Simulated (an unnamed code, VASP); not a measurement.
One calculation of PdI, two programs

```
Pd I
1.0
     3.87692    0.00000    0.00000
     0.00000    3.87692    0.00000
     0.00000    0.00000    3.87692
Pd I
1 1
Direct
  0.00000 0.00000 0.00000
  0.50000 0.50000 0.50000
```

Alike in both runs: task relaxation of cell and atoms; functional PBE; k mesh 4 × 4 × 4; occupations gaussian, width 0.1 eV; no spin polarisation.

|  | VASP | unnamed code |
| --- | --- | --- |
| version | VASP 6.6.1 | unnamed code |
| potentials or method | VASP PAW PBE potentials, release 64 (Pd, I), cutoff 500 eV | scalar-relativistic, plane waves, PAW |
| valence electrons in the cell | 17 | 35 |

VASP gave:

| Property | Result |
| --- | --- |
| gap on the k mesh at the Fermi level, each at its own relaxed structure (eV) | none |
| relaxed volume (Å³/atom) | 22.96 |
| relaxed cell length with the largest relative difference (Å) | 3.581 |

Task: What did the unnamed code give for the same quantities?

Result: gap on the k mesh at the Fermi level, each at its own relaxed structure (eV): none; relaxed volume (Å³/atom): 23.06; relaxed cell length with the largest relative difference (Å): 3.586.

A gap of «none» marks a metal or a gap that the smearing closes. VASP's potentials hold 17 valence electrons a cell and the unnamed code's 35, so a difference there can come from the potentials and not from the codes.

The k mesh is coarse, so the values compare programs but aren't converged. Neither program's run includes spin-orbit coupling. Noted on VASP's run: the volume moved by over 15 %.

How long it took:

|  | VASP | unnamed code |
| --- | --- | --- |
| wall time | not given | 3.1 s |
| run on | 1 core | 1 thread |
| processor | Intel Xeon 8259CL | Intel Xeon Platinum 8581C (Emerald Rapids) |
| launch command | `mpirun -np 1 vasp_std > vasp.out` | `dft run input.yaml --threads 1 --pin off --max-ram 2560MiB --backend cpu --events-out ev --progress --plain --runs-dir out` |

Each run was timed once on a shared host, so it is rough. The unnamed code's time covers its whole relaxation, of 5 steps. The unnamed code was a development build. These times show the scale of the cost.
